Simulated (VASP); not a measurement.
## MnO: single point with PBE

MnO:

```xyz
4
Lattice="2.2668 2.2668 0.0000 -2.2668 2.2668 0.0000 0.0000 0.0000 4.5336" Properties=species:S:1:pos:R:3 pbc="T T T"
Mn    0.0000    0.0000    0.0000
Mn    0.0000    2.2668    2.2668
O     0.0000    0.0000    2.2668
O     0.0000    2.2668    0.0000
```

| Property | Result |
| --- | --- |
| Program | VASP 6.6.1 |
| Task | single point |
| Functional | PBE |
| Potentials or basis | VASP PAW PBE potentials, release 64 (Mn_pv, O) |
| Cutoff | 600 eV |
| k mesh | 7 × 7 × 5 |
| Occupations | fermi-dirac, width 0.012 eV |
| Spin | collinear spin, ferromagnetic start |
| Starting moments | [5.0, 5.0, 0.0, 0.0] μB |
| Dipole correction | no |
| Further INCAR settings | ALGO = Normal; EDIFF = 1e-06; NBANDS = 31 |

The pressure is -5.2 GPa. The net moment is 9.89 μB per cell. The site moments are Mn +4.46; O +0.22 μB. The valence electrons inside the program's atomic spheres are Mn 11.30; O 4.96.

Stress tensor (GPa, compression positive):
```
-5.54  0.00  0.00
 0.00 -5.54  0.00
 0.00  0.00 -4.41
```

Levels at points of the mesh, in eV from the Fermi level:
Spin up:
| k point | band 21 | band 22 | band 23 | band 24 | band 25 | band 26 | band 27 | band 28 |
| --- | --- | --- | --- | --- | --- | --- | --- | --- |
| (0.00, 0.00, 0.00) | -2.26 | -2.08 | -2.08 | -1.99 | -0.69 | 4.67 | 7.58 | 10.14 |
Spin down:
```csv
k point,band 11,band 12,band 13,band 14,band 15,band 16,band 17,band 18
"(0.00, 0.00, 0.00)",-3.92,-2.99,-2.99,-2.98,-0.46,0.69,0.98,0.99
```

It took 120 s on 1 thread of Intel Xeon 8481C, on a shared host, peak memory 0.23 GiB.

Caveat: the cell stands under tension; semilocal functionals often make such compounds metallic where correlation or magnetic order opens a gap, which also shifts bond lengths; the run started ferromagnetic, and an antiferromagnetic order may lie lower in energy. With open d or f shells a metallic result of PBE can be an artefact of self-interaction; +U or a hybrid may open a gap.
